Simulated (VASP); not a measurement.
# AgI (P6_3mc) in VASP: a series of runs

Runs on AgI. Level: r2SCAN. Tasks: single point.

Everything below comes from runs of VASP 6.6.1. Logs are shortened: lines on timing, memory, paths and dates and some standing lists are left out, and cuts for length are marked.

### 1 The cell of the first run

Symmetry: P6_3mc, No. 186, hexagonal system. Conventional cell: a = 4.650 Å, b = 4.650 Å, c = 7.598 Å, α = 90.00°, β = 90.00°, γ = 120.00°. Within 3.8 Å of Ag (site symmetry 3m) lie 4 I at 2.85 Å. I (site symmetry 3m) has 4 Ag at 2.85 Å within 3.8 Å.

### 2 Single point, r2SCAN

POSCAR

```
AgI
1.0
    4.6495702974      0.0000000000      0.0000000000
   -2.3247851487      4.0266459942      0.0000000000
    0.0000000000      0.0000000000      7.5983660798
Ag I
2 2
Direct
    0.6666666667      0.3333333333      0.6275119056
    0.3333333333      0.6666666667      0.1275119056
    0.6666666667      0.3333333333      0.0024880944
    0.3333333333      0.6666666667      0.5024880944
```

INCAR.step1

```
ALGO     = Normal         # electronic algorithm
EDIFF    = 1E-5           # SCF threshold, eV
ENCUT    = 550            # plane-wave cutoff, eV
GGA      = PE             # functional
GGA_COMPAT= False        
ISMEAR   = 0              # smearing method
LASPH    = True           # aspherical terms in the spheres
LCHARG   = False          # write CHGCAR
LREAL    = False          # projectors in reciprocal space
LWAVE    = True           # write WAVECAR
NBANDS   = 26             # bands
NELM     = 120            # most SCF steps
PREC     = Accurate       # precision mode
SIGMA    = 0.01           # smearing width, eV
```

INCAR.step2

```
ALGO     = Normal         # electronic algorithm
EDIFF    = 1E-6           # SCF threshold, eV
ENCUT    = 550            # plane-wave cutoff, eV
GGA_COMPAT= False        
ISIF     = 2              # what is computed and relaxed
ISMEAR   = 0              # smearing method
ISTART   = 1            
LASPH    = True           # aspherical terms in the spheres
LCHARG   = False          # write CHGCAR
LMIXTAU  = True         
LREAL    = False          # projectors in reciprocal space
LWAVE    = False          # write WAVECAR
METAGGA  = R2SCAN         # meta-GGA
NBANDS   = 26             # bands
NELM     = 120            # most SCF steps
PREC     = Accurate       # precision mode
SIGMA    = 0.01           # smearing width, eV
```

KPOINTS

```
k-points
0
Gamma
  6 6 4
```

Potentials or basis: VASP PAW PBE potentials, release 64 (Ag, I).

Command:

```console
$ cat potpaw_PBE.64/Ag/POTCAR potpaw_PBE.64/I/POTCAR > POTCAR
$ cp INCAR.step1 INCAR
$ mpirun -np 1 vasp_std > vasp.out
$ cp INCAR.step2 INCAR
$ mpirun -np 1 vasp_std > vasp.out
```

OUTCAR:

```text
EDIFF = 1E-6
   ENCUT = 550
   ISIF = 2
   ISMEAR = 0
   ISTART = 1
   LASPH = True
   LREAL = False
   METAGGA = R2SCAN
   NELM = 120
   PREC = Accurate

 ion  position               nearest neighbor table
   1  0.667  0.333  0.628-   4 2.85   4 2.85   4 2.85   3 2.85
   2  0.333  0.667  0.128-   3 2.85   3 2.85   3 2.85   4 2.85
   3  0.667  0.333  0.002-   2 2.85   2 2.85   2 2.85   1 2.85
   4  0.333  0.667  0.502-   1 2.85   1 2.85   1 2.85   2 2.85

  LATTYP: Found a hexagonal cell.
 ALAT       =     4.6495702974
 C/A-ratio  =     1.6342082373

  Lattice vectors:

 A1 = (   4.6495702974,   0.0000000000,   0.0000000000)
 A2 = (  -2.3247851487,   4.0266459942,   0.0000000000)
 A3 = (   0.0000000000,   0.0000000000,   7.5983660798)

Analysis of symmetry for initial positions (statically):
=====================================================================
 Subroutine PRICEL returns:
 Original cell was already a primitive cell.

 Routine SETGRP: Setting up the symmetry group for a
 hexagonal supercell.

 Subroutine GETGRP returns: Found 12 space group operations
 (whereof  6 operations were pure point group operations)
 out of a pool of 24 trial point group operations.

The static configuration has the point symmetry C_3v.
 The point group associated with its full space group is C_6v.

Analysis of symmetry for dynamics (positions and initial velocities):
=====================================================================
 Subroutine PRICEL returns:
 Original cell was already a primitive cell.

 Routine SETGRP: Setting up the symmetry group for a
 hexagonal supercell.

 Subroutine GETGRP returns: Found 12 space group operations
 (whereof  6 operations were pure point group operations)
 out of a pool of 24 trial point group operations.

The dynamic configuration has the point symmetry C_3v.
 The point group associated with its full space group is C_6v.

 Subroutine INISYM returns: Found 12 space group operations
 (whereof  6 operations are pure point group operations),
 and found     1 'primitive' translations

----------------------------------------------------------------------------------------

                                     Primitive cell

  volume of cell :     142.2579

  direct lattice vectors                    reciprocal lattice vectors
     4.649570297  0.000000000  0.000000000     0.215073638  0.124172823  0.000000000
    -2.324785149  4.026645994  0.000000000     0.000000000  0.248345646  0.000000000
     0.000000000  0.000000000  7.598366080     0.000000000  0.000000000  0.131607242

  length of vectors
     4.649570297  4.649570297  7.598366080     0.248345646  0.248345646  0.131607242

  position of ions in fractional coordinates (direct lattice)
     0.666666667  0.333333333  0.627511906
     0.333333333  0.666666667  0.127511906
     0.666666667  0.333333333  0.002488094
     0.333333333  0.666666667  0.502488094

  ion indices of the primitive-cell ions
   primitive index   ion index
                 1           1
                 2           2
                 3           3
                 4           4

----------------------------------------------------------------------------------------

 KPOINTS: k-points

Automatic generation of k-mesh.
 Grid dimensions read from file:
 generate k-points for:    6    6    4

 Generating k-lattice:

  Cartesian coordinates                     Fractional coordinates (reciprocal lattice)
     0.035845606  0.020695470  0.000000000     0.166666667  0.000000000  0.000000000
     0.000000000  0.041390941  0.000000000     0.000000000  0.166666667  0.000000000
     0.000000000  0.000000000  0.032901810     0.000000000  0.000000000  0.250000000

  Length of vectors
     0.041390941  0.041390941  0.032901810

  Shift w.r.t. Gamma in fractional coordinates (k-lattice)
     0.000000000  0.000000000  0.000000000

 Subroutine IBZKPT returns following result:
 ===========================================

 Found     21 irreducible k-points:

 Following reciprocal coordinates:
            Coordinates               Weight
  0.000000  0.000000  0.000000      1.000000
  0.166667  0.000000  0.000000      6.000000
  0.333333  0.000000  0.000000      6.000000
  0.500000  0.000000  0.000000      3.000000
  0.166667  0.166667  0.000000      6.000000
  0.333333  0.166667  0.000000     12.000000
[... 13 lines left out ...]
  0.333333  0.166667  0.500000     12.000000
  0.333333  0.333333  0.500000      2.000000
   k-points           NKPTS =     21   k-points in BZ     NKDIM =     21   number of bands    NBANDS=     26
   number of dos      NEDOS =    301   number of ions     NIONS =      4
   total plane-waves  NPLWV =  77760
   dimension x,y,z NGX =    36 NGY =   36 NGZ =   60
   dimension x,y,z NGXF=    72 NGYF=   72 NGZF=  120
   ions per type =               2   2
   NGX,Y,Z   is equivalent  to a cutoff of  12.87, 12.87, 13.13 a.u.
   NGXF,Y,Z  is equivalent  to a cutoff of  25.74, 25.74, 26.26 a.u.
 SYSTEM =  unknown system
   PREC   = accura    normal or accurate (medium, high low for compatibility)
   ISTART =      1    job   : 0-new  1-cont  2-samecut
   ICHARG =      0    charge: 1-file 2-atom 10-const
   ISPIN  =      1    spin polarized calculation?
   LNONCOLLINEAR =      F non collinear calculations
   LSORBIT =      F    spin-orbit coupling
   LASPH  =      T    aspherical Exc in radial PAW
   ENCUT  =  550.0 eV  40.42 Ry    6.36 a.u.   8.89  8.89 14.53*2*pi/ulx,y,z
   NELM   =    120;   NELMIN=  2; NELMDL=  0     # of ELM steps
   EDIFF  = 0.1E-05   stopping-criterion for ELM
   LREAL  =      F    real-space projection
   EDIFFG = 0.1E-04   stopping-criterion for IOM
   NSW    =      0    number of steps for IOM
   IBRION =     -1    ionic relax: 0-MD 1-quasi-New 2-CG
   NFREE  =      0    steps in history (QN), initial steepest desc. (CG)
   ISIF   =      2    stress and relaxation
   ISYM   =      2    0-nonsym 1-usesym 2-fastsym
   POTIM  = 0.5000    time-step for ionic-motion
   TEBEG  =    0.0;   TEEND  =   0.0 temperature during run
   PSTRESS=    0.0 pullay stress
   NELECT =      36.0000    total number of electrons
   NUPDOWN=      -1.0000    fix difference up-down
   EMIN   =  10.00;   EMAX   =-10.00  energy-range for DOS
   EFERMI =   0.00;   METHOD = LEGACY
   ISMEAR =     0;   SIGMA  =   0.01  broadening in eV -4-tet -1-fermi 0-gaus
   EFERMI_NEDOS =   21; number of points for ismear=-14 and -15
   IALGO  =     38    algorithm
   IMIX   =      4    mixing-type and parameters
     AMIX     =   0.40;   BMIX     =  1.00
     AMIX_MAG =   1.60;   BMIX_MAG =  1.00
  volume/ion in A,a.u.               =      35.56       240.00
  Fermi-wavevector in a.u.,A,eV,Ry     =   1.035500  1.956812 14.588991  1.072261
  Thomas-Fermi vector in A             =   2.169846
   LORBIT       =      0    0 simple, 1 ext, 2 COOP (PROOUT), +10 PAW based schemes
   METAGGA = R2SCAN    functional components
   LHFCALC =     F    Hartree Fock is set to
   AEXX    =    0.0000 exact exchange contribution
   IVDW    =     0    specifies the selected vdW correction
   LEPSILON=     F    determine dielectric tensor
   LRPA    =     F    only Hartree local field effects (RPA)
 non-spin polarized calculation
 Gauss-broadening in eV      SIGMA  =   0.01
  energy-cutoff  :      550.00
  volume of cell :      142.26
 maximum number of plane-waves:      4182
 NGX is ok and might be reduce to    36

 number of electron      36.0000007 magnetization

 Free energy of the ion-electron system (eV)
  ---------------------------------------------------
  ext. energy  EPLUGINS =         0.00000000
  ---------------------------------------------------
  free energy    TOTEN  =       -93.05242414 eV

  energy without entropy =      -93.05242414  energy(sigma->0) =      -93.05242414

 E-fermi :   2.5576     XC(G=0):  -8.7548

 val. band max:        2.4578415442   @ k =   0.0000   0.0000   0.0000
 cond. band min:       4.2868993159   @ k =   0.0000   0.0000   0.0000
 fundamental gap:      1.8290577717
 Fermi energy:         2.5576181324

 k-point     1 :       0.0000    0.0000    0.0000
  band No.  band energies     occupation
      1     -10.5407      2.00000
      2     -10.2661      2.00000
      3      -1.6283      2.00000
      4      -1.6274      2.00000
      5      -1.6274      2.00000
      6      -1.5261      2.00000
[... 18 lines left out ...]
     25       9.6420      0.00000
     26      10.0687      0.00000

 k-point     2 :       0.1667    0.0000    0.0000
  band No.  band energies     occupation
      1     -10.4817      2.00000
      2     -10.2374      2.00000
      3      -1.6728      2.00000
      4      -1.5879      2.00000
      5      -1.5833      2.00000
      6      -1.4911      2.00000
[... 18 lines left out ...]
     25       9.6920      0.00000
     26      10.1684      0.00000

 k-point     3 :       0.3333    0.0000    0.0000
  band No.  band energies     occupation
      1     -10.3502      2.00000
      2     -10.1885      2.00000
      3      -1.7290      2.00000
      4      -1.5768      2.00000
      5      -1.5000      2.00000
      6      -1.3827      2.00000
[... 18 lines left out ...]
     25      10.2368      0.00000
     26      10.7990      0.00000

 k-point     4 :       0.5000    0.0000    0.0000
  band No.  band energies     occupation
      1     -10.2685      2.00000
      2     -10.1773      2.00000
      3      -1.7162      2.00000
      4      -1.5895      2.00000
      5      -1.4625      2.00000
      6      -1.2743      2.00000
[... 18 lines left out ...]
     25      10.3472      0.00000
     26      12.1240      0.00000
[... 409 lines left out ...]
      1     -10.2926      2.00000
      2     -10.2926      2.00000
      3      -1.7396      2.00000
      4      -1.7396      2.00000
      5      -1.4763      2.00000
      6      -1.4763      2.00000
[... 18 lines left out ...]
     25      10.0133      0.00000
     26      10.0133      0.00000

 k-point    20 :       0.3333    0.1667    0.5000
  band No.  band energies     occupation
      1     -10.2218      2.00000
      2     -10.2218      2.00000
      3      -1.7196      2.00000
      4      -1.7196      2.00000
      5      -1.4032      2.00000
      6      -1.4032      2.00000
[... 18 lines left out ...]
     25      10.4133      0.00000
     26      10.4133      0.00000

 k-point    21 :       0.3333    0.3333    0.5000
  band No.  band energies     occupation
      1     -10.1980      2.00000
      2     -10.1980      2.00000
      3      -1.6019      2.00000
      4      -1.6019      2.00000
      5      -1.4618      2.00000
      6      -1.4618      2.00000
[... 18 lines left out ...]
     25      11.0410      0.00000
     26      11.0410      0.00000

------------------------ aborting loop because EDIFF is reached ----------------------------------------

  FORCE on cell =-STRESS in cart. coord.  units (eV):
  Direction    XX          YY          ZZ          XY          YZ          ZX
  --------------------------------------------------------------------------------------
  -------------------------------------------------------------------------------------
  Total       -0.0861266     -0.0861266     -0.0919236      0.0000000      0.0000000      0.0000000
  in kB       -0.9699994     -0.9699994     -1.0352877      0.0000000      0.0000000      0.0000000
  external PRESSURE =      -0.9917621 kB  Pullay stress =       0.0000000 kB

 VOLUME and BASIS-vectors are now :
 -----------------------------------------------------------------------------
  energy-cutoff  :      550.00
  volume of cell :      142.26
      direct lattice vectors                 reciprocal lattice vectors
     4.649570297  0.000000000  0.000000000     0.215073638  0.124172823  0.000000000
    -2.324785149  4.026645994  0.000000000     0.000000000  0.248345646  0.000000000
     0.000000000  0.000000000  7.598366080     0.000000000  0.000000000  0.131607242

 POSITION                                       TOTAL-FORCE (eV/Angst)
 -----------------------------------------------------------------------------------
      2.32479      1.34222      4.76807         0.000000      0.000000     -0.000250
     -0.00000      2.68443      0.96888        -0.000000     -0.000000     -0.000250
      2.32479      1.34222      0.01891        -0.000000      0.000000      0.000250
     -0.00000      2.68443      3.81809        -0.000000     -0.000000      0.000250
 -----------------------------------------------------------------------------------
    total drift:                               -0.000000      0.000000     -0.000841

  FREE ENERGIE OF THE ION-ELECTRON SYSTEM (eV)
  ---------------------------------------------------
  free  energy   TOTEN  =       -93.0524241439 eV

  energy  without entropy=      -93.0524241439  energy(sigma->0) =      -93.05242414
```

It took 7.2 min on 1 thread of Oxide Virtual Turin-like, shared host; peak memory 0.3 GiB.

Results:

| Item | Value |
| --- | --- |
| Free energy | -93.0524 eV |
| Pressure | -0.1 GPa |
| Band gap on the k mesh | 1.83 eV |

Levels at points of the mesh, in eV from the valence-band top:
```
           k point  band 15  band 16  band 17  band 18  band 19  band 20  band 21  band 22
(0.00, 0.00, 0.00)    -0.68    -0.06     0.00     0.00     1.83     3.10     6.29     6.29
(0.50, 0.00, 0.00)    -2.09    -1.70    -0.97    -0.68     3.76     3.98     5.14     6.26
(0.00, 0.00, 0.50)    -0.35    -0.35    -0.35    -0.35     3.10     3.10     6.03     6.03
(0.50, 0.00, 0.50)    -1.18    -1.18    -1.17    -1.17     3.68     3.68     5.28     5.28
```

Caveat: the PAW data sets were made with another functional, which shifts forces and pressure a little; spin-orbit coupling is left out, which moves the levels of the heavy elements.

### 3 Single point, r2SCAN (in-plane strain +0.005, then relaxed in part)

POSCAR

```
AgI
1.0
    4.6728181489      0.0000000000      0.0000000000
   -2.3364090744      4.0467792242      0.0000000000
    0.0000000000      0.0000000000      7.5539123025
Ag I
2 2
Direct
    0.6666666667      0.3333333333      0.6259992881
    0.3333333333      0.6666666667      0.1259992881
    0.6666666667      0.3333333333      0.0040007119
    0.3333333333      0.6666666667      0.5040007119
```

INCAR.step1

```
PREC = Accurate
ENCUT = 550
ISMEAR = 0
SIGMA = 0.01
LREAL = F
LASPH = T
NELM = 120
NBANDS = 26
GGA = PE
ALGO = Normal
EDIFF = 1E-5
LWAVE = T
LCHARG = F
GGA_COMPAT = F
```

INCAR.step2

```
PREC = Accurate
ENCUT = 550
EDIFF = 1E-6
ISMEAR = 0
SIGMA = 0.01
LREAL = F
LASPH = T
NELM = 120
ALGO = Normal
ISIF = 2
LWAVE = F
LCHARG = F
METAGGA = R2SCAN
LMIXTAU = T
NBANDS = 26
ISTART = 1
GGA_COMPAT = F
```

KPOINTS

```
regular mesh
0
Gamma
  6 6 4
```

Potentials or basis: VASP PAW PBE potentials, release 64 (Ag, I).

Command:

```console
$ cat potpaw_PBE.64/Ag/POTCAR potpaw_PBE.64/I/POTCAR > POTCAR
$ cp INCAR.step1 INCAR
$ mpirun -np 1 vasp_std > vasp.out
$ cp INCAR.step2 INCAR
$ mpirun -np 1 vasp_std > vasp.out
```

Wall time 8 min (1 thread of Oxide Virtual Turin-like, shared host); peak memory 0.3 GiB.

The run converged. Its results:

| Property | Result |
| --- | --- |
| Free energy | -93.0515 eV |
| Pressure | -0.2 GPa |
| Band gap on the k mesh | 1.84 eV |

Stress tensor (GPa, compression positive):
```
-0.27  0.00  0.00
 0.00 -0.27  0.00
 0.00  0.00 -0.10
```

Levels at points of the mesh, in eV from the valence-band top:
```csv
k point,band 15,band 16,band 17,band 18,band 19,band 20,band 21,band 22
"(0.00, 0.00, 0.00)",-0.67,-0.06,0.00,0.00,1.84,3.04,6.26,6.26
"(0.50, 0.00, 0.00)",-2.06,-1.70,-0.95,-0.69,3.78,3.95,5.18,6.31
"(0.00, 0.00, 0.50)",-0.34,-0.34,-0.34,-0.34,3.08,3.08,6.05,6.05
"(0.50, 0.00, 0.50)",-1.19,-1.19,-1.13,-1.13,3.70,3.70,5.28,5.28
```

Caveat: the cell differs from its parent crystal (in-plane strain +0.005, then relaxed in part); the PAW data sets were made with another functional, which shifts forces and pressure a little; spin-orbit coupling is left out, which moves the levels of the heavy elements.

### 4 Single point, r2SCAN (film at in-plane strain +0.005)

Edit POSCAR of step 3 so:

```diff
@@ -2,3 +2,3 @@
 1.0
-    4.6728181489      0.0000000000      0.0000000000
+    4.6728181488      0.0000000000      0.0000000000
    -2.3364090744      4.0467792242      0.0000000000
```

INCAR.step1

```
SYSTEM = AgI
ALGO = Normal ; EDIFF = 1E-5
ENCUT = 550 ; GGA = PE
GGA_COMPAT = .False. ; ISMEAR = 0
LASPH = .True. ; LCHARG = .False.
LREAL = .False. ; LWAVE = .True.
NBANDS = 26 ; NELM = 120
PREC = Accurate ; SIGMA = 0.01
```

INCAR.step2

```
SYSTEM = AgI
ALGO = Normal ; EDIFF = 1E-6
ENCUT = 550 ; GGA_COMPAT = .False.
ISIF = 2 ; ISMEAR = 0
ISTART = 1 ; LASPH = .True.
LCHARG = .False. ; LMIXTAU = .True.
LREAL = .False. ; LWAVE = .False.
METAGGA = R2SCAN ; NBANDS = 26
NELM = 120 ; PREC = Accurate
SIGMA = 0.01
```

KPOINTS

```
k-points
0
Gamma
  6 6 4
  0 0 0
```

Command:

```console
$ cat potpaw_PBE.64/Ag/POTCAR potpaw_PBE.64/I/POTCAR > POTCAR
$ cp INCAR.step1 INCAR
$ mpirun -np 1 vasp_std > vasp.out
$ cp INCAR.step2 INCAR
$ mpirun -np 1 vasp_std > vasp.out
```

Run time: 6.7 min. Hardware: 1 thread of Oxide Virtual Turin-like, shared host; peak memory 0.3 GiB.

The run converged. Its results:

- Free energy: -93.0515 eV
- Pressure: -0.2 GPa
- Band gap on the k mesh: 1.84 eV

Stress tensor (GPa, compression positive):
```
-0.27  0.00  0.00
 0.00 -0.27  0.00
 0.00  0.00 -0.10
```

Levels at points of the mesh, in eV from the valence-band top:
| k point | band 14 | band 15 | band 16 | band 17 | band 18 | band 19 | band 20 | band 21 | band 22 | band 23 |
| --- | --- | --- | --- | --- | --- | --- | --- | --- | --- | --- |
| (0.00, 0.00, 0.00) | -0.67 | -0.67 | -0.06 | 0.00 | 0.00 | 1.84 | 3.04 | 6.26 | 6.26 | 6.55 |
| (0.50, 0.00, 0.00) | -2.49 | -2.06 | -1.70 | -0.95 | -0.69 | 3.78 | 3.95 | 5.18 | 6.31 | 6.75 |
| (0.00, 0.00, 0.50) | -1.56 | -0.34 | -0.34 | -0.34 | -0.34 | 3.08 | 3.08 | 6.05 | 6.05 | 6.53 |
| (0.50, 0.00, 0.50) | -2.66 | -1.19 | -1.19 | -1.13 | -1.13 | 3.70 | 3.70 | 5.28 | 5.28 | 7.68 |

Caveat: the cell differs from its parent crystal (film at in-plane strain +0.005); the PAW data sets were made with another functional, which shifts forces and pressure a little; spin-orbit coupling is left out, which moves the levels of the heavy elements.
